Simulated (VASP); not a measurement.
Here is a VASP 6.6.1 calculation.

INCAR

```
PREC = Accurate ; ENCUT = 600
EDIFF = 1E-6 ; ISMEAR = 0
SIGMA = 0.1 ; LREAL = False
LASPH = True ; NELM = 100
ALGO = Normal ; ISIF = 3
LWAVE = False ; LCHARG = False
GGA = PE ; IBRION = 2
NSW = 100 ; EDIFFG = -0.01
```

Contents of KPOINTS:

```
Automatic mesh
0
Gamma
  12 12 8
```

File POSCAR:

```
Al2H3
1.0
    3.3956165393      0.0000000000      0.0000000000
   -1.6978082697      2.9406901846      0.0000000000
    0.0000000000      0.0000000000      4.4933898182
Al H
2 3
Direct
    0.3333333333      0.6666666667      0.2331292255
    0.6666666667      0.3333333333      0.7668707745
    0.0000000000      0.0000000000      0.0000000000
    0.3333333333      0.6666666667      0.6480391179
    0.6666666667      0.3333333333      0.3519608821
```

Potentials or basis: VASP PAW PBE potentials, release 64 (Al, H).

Launch:

```console
$ cat potpaw_PBE.64/Al/POTCAR potpaw_PBE.64/H/POTCAR > POTCAR
$ mpirun -np 1 vasp_std > vasp.out
```

(1) Predict the relaxed volume.

(2) Predict the space group after relaxing (to 0.1 Å).

(3) What does it give for the band gap on the k mesh?

## Answers

(1) 8.84 Å³/atom.

(2) P-3m1 (No. 164).

(3) zero (an odd number of electrons rules out a gap without spin polarisation).

Caveat: an odd number of electrons without spin polarisation forces a metal; a magnetic or distorted state may lie lower.

The PBE cell relaxation behind this (5 atoms in its input) needed 2.2 min of wall time on one MPI rank of AMD EPYC 9R45 (Zen 5). The host was shared, so the time is rough.
